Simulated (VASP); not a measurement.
Input of a VASP 6.6.1 run:

INCAR

```
SYSTEM = Co5N
  ALGO = Normal
  DIPOL = 0.5 0.5 0.499
  EDIFF = 1E-6
  ENCUT = 520
  GGA = PS
  GGA_COMPAT = .False.
  IDIPOL = 3
  ISIF = 2
  ISMEAR = 0
  ISPIN = 2
  LASPH = .True.
  LCHARG = .False.
  LDIPOL = .True.
  LMAXMIX = 4
  LORBIT = 11
  LREAL = .False.
  LWAVE = .False.
  MAGMOM = 1.94 1.87 1.83 1.86 1.92 3
  NBANDS = 58
  NELM = 200
  NELMDL = -8
  PREC = Accurate
  SIGMA = 0.1
```

File KPOINTS:

```
k-points
0
Gamma
  12 12 1
  0 0 0
```

Contents of POSCAR:

```
Co5N
1.0
    2.4564222732      0.0000000000      0.0000000000
   -1.2282111366      2.1273240910      0.0000000000
    0.0000000000      0.0000000000     26.9388271088
Co N
5 1
Direct
    0.6666666667      0.3333333333      0.3155296986
    0.3333333333      0.6666666667      0.3892042788
    0.6666666667      0.3333333333      0.4640783444
    0.3333333333      0.6666666667      0.5361330326
    0.6666666667      0.3333333333      0.6155730860
    0.6666666667      0.3333333333      0.6739783708
```

Potentials or basis: VASP PAW PBE potentials, release 64 (Co_sv, N).

The run is started by

```sh
$ cat potpaw_PBE.64/Co_sv/POTCAR potpaw_PBE.64/N/POTCAR > POTCAR
$ mpirun -np 1 vasp_std > vasp.out
```

Predict the net moment.

6.70 μB per cell.

Predict the site moments.

Co +1.73, +1.69, +1.65, +1.62, +0.29; N -0.06 μB.

What does it give for the largest force?

0.411 eV/Å.

Forces in eV/Å, atoms in the order of the input:
```
Co   0.000  0.000  0.411
Co   0.000  0.000 -0.407
Co   0.000  0.000  0.000
Co   0.000  0.000  0.009
Co   0.000  0.000 -0.238
N    0.000  0.000  0.225
```

Caveat: the PAW data sets were made with another functional, which shifts forces and pressure a little.

Run time: the PBEsol single point behind this (6 atoms in its input) took 14 min on one MPI rank of Intel Xeon 6975P-C (Granite Rapids). The host was shared, so the time is rough.
